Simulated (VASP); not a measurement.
# LiTiH6O2F6 (P321) in VASP: electric field gradients with PBE

Aim: the electric field gradients of LiTiH6O2F6 with PBE.

All numbers are computed with VASP 6.6.1; they aren't measurements. Logs are shortened: lines on timing, memory, paths and dates and some standing lists are left out, and cuts for length are marked.

## (1) The cell of the first run

Symmetry: P321, No. 150, trigonal system. The conventional cell has a = 6.136 Å, b = 6.136 Å, c = 5.615 Å, α = 90.00°, β = 90.00°, γ = 120.00°. Li (site symmetry 32) has 6 F at 2.12 Å and 2 Ti at 2.81 Å and 6 H at 2.93 Å within 3.0 Å. Within 2.6 Å of Ti (site symmetry 32) lie 6 F at 1.99 Å. Within 1.5 Å of H (site symmetry 1) lie 1 O at 1.03 Å and 1 F at 1.44 Å. Within 1.4 Å of O (site symmetry 3) lie 3 H at 1.03 Å. F (site symmetry 1) has 1 H at 1.44 Å within 1.9 Å.

## (2) Electric field gradients, PBE, collinear spin

File INCAR:

```
SYSTEM = LiTiH6O2F6
PREC     = Accurate       ! precision mode
ENCUT    = 520            ! plane-wave cutoff, eV
EDIFF    = 1E-8           ! SCF threshold, eV
ISMEAR   = -1             ! smearing method
SIGMA    = 0.02           ! smearing width, eV
LREAL    = Auto         
LASPH    = .TRUE.         ! aspherical terms in the spheres
NELM     = 150            ! most SCF steps
ALGO     = Normal         ! electronic algorithm
ISIF     = 2              ! what is computed and relaxed
LWAVE    = .FALSE.        ! write WAVECAR
LCHARG   = .FALSE.        ! write CHGCAR
ISPIN    = 2              ! spin polarisation
MAGMOM   = 0 1 0 0 0 0 0 0 0 0 0 0 0 0 0 0 ! initial moments
LORBIT   = 11             ! projections on sites
LMAXMIX  = 4              ! l up to which the mixer works
GGA      = PE             ! functional
LEFG     = .TRUE.       
NBANDS   = 56             ! bands
```

File KPOINTS:

```
regular mesh
0
G
  5 5 4
  0 0 0
```

File POSCAR:

```
LiTiH6O2F6
1.0
    6.1359104610      0.0000000000      0.0000000000
   -3.0679552305      5.3138543346      0.0000000000
    0.0000000000      0.0000000000      5.6151890000
Li Ti H O F
1 1 6 2 6
Direct
    0.0000000000      0.0000000000      0.5000000000
    0.0000000000      0.0000000000      0.0000000000
    0.1859310000      0.4931480000      0.2760630000
    0.5068520000      0.6927830000      0.2760630000
    0.4931480000      0.1859310000      0.7239370000
    0.3072170000      0.8140690000      0.2760630000
    0.6927830000      0.5068520000      0.7239370000
    0.8140690000      0.3072170000      0.7239370000
    0.3333333333      0.6666666667      0.3229850000
    0.6666666667      0.3333333333      0.6770150000
    0.2501020000      0.0118600000      0.2341360000
    0.9881400000      0.2382420000      0.2341360000
    0.0118600000      0.2501020000      0.7658640000
    0.7617580000      0.7498980000      0.2341360000
    0.2382420000      0.9881400000      0.7658640000
    0.7498980000      0.7617580000      0.7658640000
```

Potentials or basis: VASP PAW PBE potentials, release 64 (Li_sv, Ti_sv, H, O, F).

Run with:

```sh
> cat potpaw_PBE.64/Li_sv/POTCAR potpaw_PBE.64/Ti_sv/POTCAR potpaw_PBE.64/H/POTCAR potpaw_PBE.64/O/POTCAR potpaw_PBE.64/F/POTCAR > POTCAR
> mpirun -np 1 vasp_std > vasp.out
```

OUTCAR:

```text
SYSTEM = LiTiH6O2F6
   PREC = Accurate
   ENCUT = 520
   EDIFF = 1E-8
   ISMEAR = -1
   LREAL = Auto
   LASPH = .TRUE.
   NELM = 150
   ISIF = 2
   ISPIN = 2
   LORBIT = 11
   GGA = PE

 ion  position               nearest neighbor table
   1  0.000  0.000  0.500-  11 2.12  15 2.12  12 2.12  16 2.12  13 2.12  14 2.12
   2  0.000  0.000  0.000-  11 1.99  15 1.99  12 1.99  16 1.99  13 1.99  14 1.99
   3  0.186  0.493  0.276-   9 1.03
   4  0.507  0.693  0.276-   9 1.03
   5  0.493  0.186  0.724-  10 1.03
   6  0.307  0.814  0.276-   9 1.03
   7  0.693  0.507  0.724-  10 1.03
   8  0.814  0.307  0.724-  10 1.03
   9  0.333  0.667  0.323-   6 1.03   3 1.03   4 1.03
  10  0.667  0.333  0.677-   8 1.03   5 1.03   7 1.03
  11  0.250  0.012  0.234-   2 1.99   1 2.12
  12  0.988  0.238  0.234-   2 1.99   1 2.12
  13  0.012  0.250  0.766-   2 1.99   1 2.12
  14  0.762  0.750  0.234-   2 1.99   1 2.12
  15  0.238  0.988  0.766-   2 1.99   1 2.12
  16  0.750  0.762  0.766-   2 1.99   1 2.12

  LATTYP: Found a hexagonal cell.
 ALAT       =     6.1359104610
 C/A-ratio  =     0.9151354205

  Lattice vectors:

 A1 = (   6.1359104610,   0.0000000000,   0.0000000000)
 A2 = (  -3.0679552305,   5.3138543346,   0.0000000000)
 A3 = (   0.0000000000,   0.0000000000,   5.6151890000)

Analysis of symmetry for initial positions (statically):
=====================================================================
 Subroutine PRICEL returns:
 Original cell was already a primitive cell.

 Routine SETGRP: Setting up the symmetry group for a
 hexagonal supercell.

 Subroutine GETGRP returns: Found  6 space group operations
 (whereof  6 operations were pure point group operations)
 out of a pool of 24 trial point group operations.

The static configuration has the point symmetry D_3 .

Analysis of symmetry for dynamics (positions and initial velocities):
=====================================================================
 Subroutine PRICEL returns:
 Original cell was already a primitive cell.

 Routine SETGRP: Setting up the symmetry group for a
 hexagonal supercell.

 Subroutine GETGRP returns: Found  6 space group operations
 (whereof  6 operations were pure point group operations)
 out of a pool of 24 trial point group operations.

The dynamic configuration has the point symmetry D_3 .

Analysis of structural, dynamic, and magnetic symmetry:
=====================================================================
 Subroutine PRICEL returns:
 Original cell was already a primitive cell.

 Routine SETGRP: Setting up the symmetry group for a
 hexagonal supercell.

 Subroutine GETGRP returns: Found  6 space group operations
 (whereof  6 operations were pure point group operations)
 out of a pool of 24 trial point group operations.

The overall configuration has the point symmetry D_3 .

 Subroutine INISYM returns: Found  6 space group operations
 (whereof  6 operations are pure point group operations),
 and found     1 'primitive' translations

----------------------------------------------------------------------------------------

                                     Primitive cell

  volume of cell :     183.0851

  direct lattice vectors                    reciprocal lattice vectors
     6.135910461  0.000000000  0.000000000     0.162974999  0.094093659  0.000000000
    -3.067955230  5.313854335  0.000000000     0.000000000  0.188187319  0.000000000
     0.000000000  0.000000000  5.615189000     0.000000000  0.000000000  0.178088396

  length of vectors
     6.135910461  6.135910461  5.615189000     0.188187319  0.188187319  0.178088396

  position of ions in fractional coordinates (direct lattice)
     0.000000000  0.000000000  0.500000000
     0.000000000  0.000000000  0.000000000
     0.185931000  0.493148000  0.276063000
     0.506852000  0.692783000  0.276063000
     0.493148000  0.185931000  0.723937000
     0.307217000  0.814069000  0.276063000
[... 135 lines left out ...]
  ext. energy  EPLUGINS =         0.00000000
  ---------------------------------------------------
  free energy    TOTEN  =       -82.26955829 eV

  energy without entropy =      -82.26799617  energy(sigma->0) =      -82.26877723

 E-fermi :   1.6174     XC(G=0):  -7.6554

 val. band max:        1.5670458050   @ k =   0.0000   0.0000   0.5000
 cond. band min:       1.7007242021   @ k =   0.4000   0.0000   0.0000
 fundamental gap:      0.1336783972
 Fermi energy:         1.6174168179

 spin component 1

 k-point     1 :       0.0000    0.0000    0.0000
  band No.  band energies     occupation
      1     -57.6198      1.00000
      2     -45.1218      1.00000
      3     -34.1105      1.00000
      4     -34.1105      1.00000
      5     -33.6495      1.00000
      6     -23.9981      1.00000
[... 873 lines left out ...]
     48       7.6407      0.00000
     49       9.6918      0.00000
 Fermi energy:         1.6174168179

 spin component 2

 k-point     1 :       0.0000    0.0000    0.0000
  band No.  band energies     occupation
      1     -56.7631      1.00000
      2     -45.1219      1.00000
      3     -33.5261      1.00000
      4     -33.5261      1.00000
      5     -32.2845      1.00000
      6     -23.9877      1.00000
[... 873 lines left out ...]
     48       7.6409      0.00000
     49       9.7650      0.00000
 [bands above 49 left out]

------------------------ aborting loop because EDIFF is reached ----------------------------------------

  FORCE on cell =-STRESS in cart. coord.  units (eV):
  Direction    XX          YY          ZZ          XY          YZ          ZX
  --------------------------------------------------------------------------------------
  -------------------------------------------------------------------------------------
  Total        0.7898284      0.7898284     -0.2081832      0.0000000      0.0000000      0.0000000
  in kB        6.9117857      6.9117857     -1.8218105      0.0000000      0.0000000      0.0000000
  external PRESSURE =       4.0005870 kB  Pullay stress =       0.0000000 kB

 VOLUME and BASIS-vectors are now :
 -----------------------------------------------------------------------------
  energy-cutoff  :      520.00
  volume of cell :      183.09
      direct lattice vectors                 reciprocal lattice vectors
     6.135910461  0.000000000  0.000000000     0.162974999  0.094093659  0.000000000
    -3.067955230  5.313854335  0.000000000     0.000000000  0.188187319  0.000000000
     0.000000000  0.000000000  5.615189000     0.000000000  0.000000000  0.178088396

 POSITION                                       TOTAL-FORCE (eV/Angst)
 -----------------------------------------------------------------------------------
      0.00000      0.00000      2.80759         0.000000     -0.000000      0.000000
      0.00000      0.00000      0.00000         0.000000     -0.000000      0.000000
     -0.37210      2.62052      1.55015         0.033128      0.011680      0.016093
      0.98457      3.68135      1.55015        -0.026679      0.022849      0.016093
      2.45548      0.98801      4.06504        -0.006448      0.034530     -0.016093
     -0.61247      4.32584      1.55015        -0.006448     -0.034530      0.016093
[... 8 lines left out ...]
     -1.56974      5.25083      4.30047        -0.038129     -0.010159     -0.002302
      2.26427      4.04787      4.30047         0.010266      0.038101     -0.002302
 -----------------------------------------------------------------------------------
    total drift:                                0.000001      0.000001      0.000000

  FREE ENERGIE OF THE ION-ELECTRON SYSTEM (eV)
  ---------------------------------------------------
  free  energy   TOTEN  =       -82.2695582877 eV

  energy  without entropy=      -82.2679961663  energy(sigma->0) =      -82.26877723

 Electric field gradients (V/A^2)
---------------------------------------------------------------------
 ion       V_xx      V_yy      V_zz      V_xy      V_xz      V_yz
---------------------------------------------------------------------
   1      -0.024    -0.023     0.047     0.001     0.000    -0.000
   2      68.049    68.047  -136.097    -0.001    -0.000     0.000
   3      -4.416    14.625   -10.209     9.434     3.060     7.582
   4      18.036    -7.826   -10.210     3.530    -8.096    -1.141
   5       1.695     8.514   -10.209    12.962    -5.036    -6.441
   6       1.696     8.513   -10.209   -12.963     5.036    -6.442
[... 8 lines left out ...]
  15      15.654    -6.124    -9.530    29.594   -46.885    -4.327
  16     -26.309    35.840    -9.531    -5.361    19.695    42.767
---------------------------------------------------------------------

 Electric field gradients after diagonalization (V/A^2)
 (convention: |V_zz| > |V_xx| > |V_yy|)
----------------------------------------------------------------------
 ion       V_xx      V_yy      V_zz     asymmetry (V_yy - V_xx)/ V_zz
----------------------------------------------------------------------
   1      -0.024    -0.022     0.047       0.043
   2      68.050    68.047  -136.097       0.000
   3     -12.375    -8.298    20.672       0.197
   4     -12.375    -8.298    20.674       0.197
   5     -12.375    -8.298    20.672       0.197
   6     -12.374    -8.299    20.673       0.197
[... 8 lines left out ...]
  15     -51.036   -10.895    61.932       0.648
  16     -51.034   -10.899    61.932       0.648
----------------------------------------------------------------------

           NMR quadrupolar parameters

 Cq : quadrupolar parameter    Cq=e*Q*V_zz/h
 eta: asymmetry parameters     (V_yy - V_xx)/ V_zz
 Q  : nuclear electric quadrupole moment in mb (millibarn)
----------------------------------------------------------------------
 ion       Cq(MHz)       eta       Q (mb)
----------------------------------------------------------------------
   1       0.000       0.043       1.000
   2      -0.329       0.000       1.000
   3       0.050       0.197       1.000
   4       0.050       0.197       1.000
   5       0.050       0.197       1.000
   6       0.050       0.197       1.000
[... 8 lines left out ...]
  15       0.150       0.648       1.000
  16       0.150       0.648       1.000
----------------------------------------------------------------------

 total charge

# of ion       s       p       d       tot
------------------------------------------
    1        2.007   0.033   0.000   2.040
    2        2.158   6.166   1.814  10.138
    3        0.527   0.118   0.000   0.645
    4        0.527   0.118   0.000   0.645
    5        0.527   0.118   0.000   0.645
    6        0.527   0.118   0.000   0.645
[... 8 lines left out ...]
   15        1.737   4.373   0.000   6.110
   16        1.737   4.373   0.000   6.110
--------------------------------------------------
tot         20.837  40.614   1.814  63.265

 magnetization (x)

# of ion       s       p       d       tot
------------------------------------------
    1        0.000  -0.000   0.000  -0.000
    2        0.010   0.005   0.861   0.877
    3        0.000  -0.000   0.000   0.000
    4        0.000  -0.000   0.000   0.000
    5        0.000  -0.000   0.000   0.000
    6        0.000  -0.000   0.000   0.000
[... 8 lines left out ...]
   15       -0.000   0.002   0.000   0.002
   16       -0.000   0.002   0.000   0.002
--------------------------------------------------
tot          0.010   0.016   0.861   0.887
```

Run time: 9.1 min. Hardware: 1 thread of Intel Xeon Platinum 8488C (Sapphire Rapids), shared host; peak memory 0.49 GiB.

Results:

| Item | Value |
| --- | --- |
| Free energy | -82.2696 eV |
| Largest force | 0.040 eV/Å |
| Band gap on the k mesh | 0.13 eV (least direct gap 0.21 eV) |
| Net moment | 1.00 μB per cell |
| Site moments | Li -0.00; Ti +0.88; H +0.00; O -0.00; F +0.00 μB |
| Largest electric field gradient by atom | Li +0.0; Ti -136.1; H +20.7; O -137.5; F +61.9 V/Å² |
| Valence electrons inside the program's atomic spheres | Li 2.04; Ti 10.14; H 0.65; O 5.28; F 6.11 |

Forces in eV/Å, atoms in the order of the input:
```
Li   0.000  0.000  0.000
Ti   0.000  0.000  0.000
H    0.033  0.012  0.016
H   -0.027  0.023  0.016
H   -0.006  0.035 -0.016
H   -0.006 -0.035  0.016
H    0.033 -0.012 -0.016
H   -0.027 -0.023 -0.016
O    0.000  0.000  0.033
O    0.000  0.000 -0.033
F   -0.038  0.010  0.002
F    0.010 -0.038  0.002
F    0.028 -0.028 -0.002
F    0.028  0.028  0.002
F   -0.038 -0.010 -0.002
F    0.010  0.038 -0.002
```

Levels at points of the mesh, in eV from the valence-band top:
Spin up:
| k point | band 36 | band 37 | band 38 | band 39 | band 40 | band 41 |
| --- | --- | --- | --- | --- | --- | --- |
| (0.00, 0.00, 0.00) | -5.36 | -5.36 | -0.08 | 0.15 | 0.15 | 1.77 |
| (0.00, 0.00, 0.50) | -5.64 | -5.39 | 0.00 | 0.22 | 0.22 | 2.10 |
Spin down:
| k point | band 34 | band 35 | band 36 | band 37 | band 38 | band 39 | band 40 | band 41 |
| --- | --- | --- | --- | --- | --- | --- | --- | --- |
| (0.00, 0.00, 0.00) | -5.57 | -5.45 | -5.32 | -5.32 | 0.74 | 0.74 | 1.50 | 2.13 |
| (0.00, 0.00, 0.50) | -5.71 | -5.62 | -5.62 | -5.39 | 0.80 | 0.80 | 1.86 | 2.43 |

Electric field gradients, principal values (V/Å²):
```csv
atom,least,middle,greatest (by size)
1 Li,-0.022,-0.024,0.047
2 Ti,68.047,68.050,-136.097
3 H,-8.298,-12.375,20.672
4 H,-8.298,-12.375,20.674
5 H,-8.298,-12.375,20.672
6 H,-8.299,-12.374,20.673
7 H,-8.298,-12.375,20.674
8 H,-8.299,-12.374,20.673
9 O,68.731,68.736,-137.467
10 O,68.731,68.736,-137.467
11 F,-10.895,-51.034,61.929
12 F,-10.895,-51.036,61.932
13 F,-10.895,-51.034,61.929
14 F,-10.899,-51.034,61.932
15 F,-10.895,-51.036,61.932
16 F,-10.899,-51.034,61.932
```

Caveat: the cutoff is under 1.25 times the usual one of these potentials, so pressure, stress and relaxed cells hold a basis-set (Pulay) error; without QUAD_EFG the Cq values of the log hold for a quadrupole moment of 1 mb, not for the nuclei.
